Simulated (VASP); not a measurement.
A run of VASP 6.6.1 is set up as follows.

File POSCAR:

```
MgZn3O4
1.0
    4.6130043161      0.0000000000      0.0000000000
    0.0000000000      4.6130043161      0.0000000000
    0.0000000000      0.0000000000      4.6130043161
Mg Zn O
1 3 4
Direct
    0.5000000000      0.5000000000      0.5000000000
    0.5000000000      0.0000000000      0.0000000000
    0.0000000000      0.0000000000      0.5000000000
    0.0000000000      0.5000000000      0.0000000000
    0.2516813164      0.7483186836      0.2516813164
    0.2516813164      0.2516813164      0.7483186836
    0.7483186836      0.7483186836      0.7483186836
    0.7483186836      0.2516813164      0.2516813164
```

Contents of INCAR.step1:

```
PREC     = Accurate       # precision mode
ENCUT    = 520            # plane-wave cutoff, eV
ISMEAR   = 0              # smearing method
SIGMA    = 0.02           # smearing width, eV
LREAL    = False          # projectors in reciprocal space
LASPH    = True           # aspherical terms in the spheres
NELM     = 60             # most SCF steps
NBANDS   = 41             # bands
GGA      = PE             # functional
ALGO     = Normal         # electronic algorithm
EDIFF    = 1E-4           # SCF threshold, eV
LWAVE    = True           # write WAVECAR
LCHARG   = False          # write CHGCAR
```

Contents of INCAR.step2:

```
PREC     = Accurate       # precision mode
ENCUT    = 520            # plane-wave cutoff, eV
EDIFF    = 1E-6           # SCF threshold, eV
ISMEAR   = 0              # smearing method
SIGMA    = 0.02           # smearing width, eV
LREAL    = False          # projectors in reciprocal space
LASPH    = True           # aspherical terms in the spheres
NELM     = 60             # most SCF steps
ALGO     = Normal         # electronic algorithm
ISIF     = 2              # what is computed and relaxed
LWAVE    = False          # write WAVECAR
LCHARG   = True           # write CHGCAR
METAGGA  = R2SCAN         # meta-GGA
LMIXTAU  = True         
LELF     = True           # ELF
LVHAR    = True         
NBANDS   = 41             # bands
ISTART   = 1
```

Contents of KPOINTS:

```
regular mesh
0
Gamma
  6 6 6
```

Potentials or basis: VASP PAW PBE potentials, release 64 (Mg, Zn, O).

Launch:

```console
$ cat potpaw_PBE.64/Mg/POTCAR potpaw_PBE.64/Zn/POTCAR potpaw_PBE.64/O/POTCAR > POTCAR
$ cp INCAR.step1 INCAR
$ mpirun -np 1 vasp_std > vasp.out
$ cp INCAR.step2 INCAR
$ mpirun -np 1 vasp_std > vasp.out
```

Question: What does it give for the band gap on the k mesh?

Answer: 1.74 eV, direct.

Question: What does it give for the pressure?

Answer: -4.8 GPa.

Question: What does it give for the largest force?

Answer: 0.013 eV/Å.

Forces in eV/Å, atoms in the order of the input:
```
Mg   0.000  0.000  0.000
Zn   0.000  0.000  0.000
Zn   0.000  0.000  0.000
Zn   0.000  0.000  0.000
O   -0.007  0.007 -0.007
O   -0.007 -0.007  0.007
O    0.007  0.007  0.007
O    0.007 -0.007 -0.007
```

Caveat: the PAW data sets were made with another functional, which shifts forces and pressure a little. r2SCAN opens gaps a little over a GGA but as a rule still falls short of measured ones.

Timing: the r2SCAN single point behind this (8 atoms in its input) needed 1.8 min (wall time) on one MPI rank of Intel Xeon 6975P-C (Granite Rapids). The host was shared with other jobs, which can slow a run.
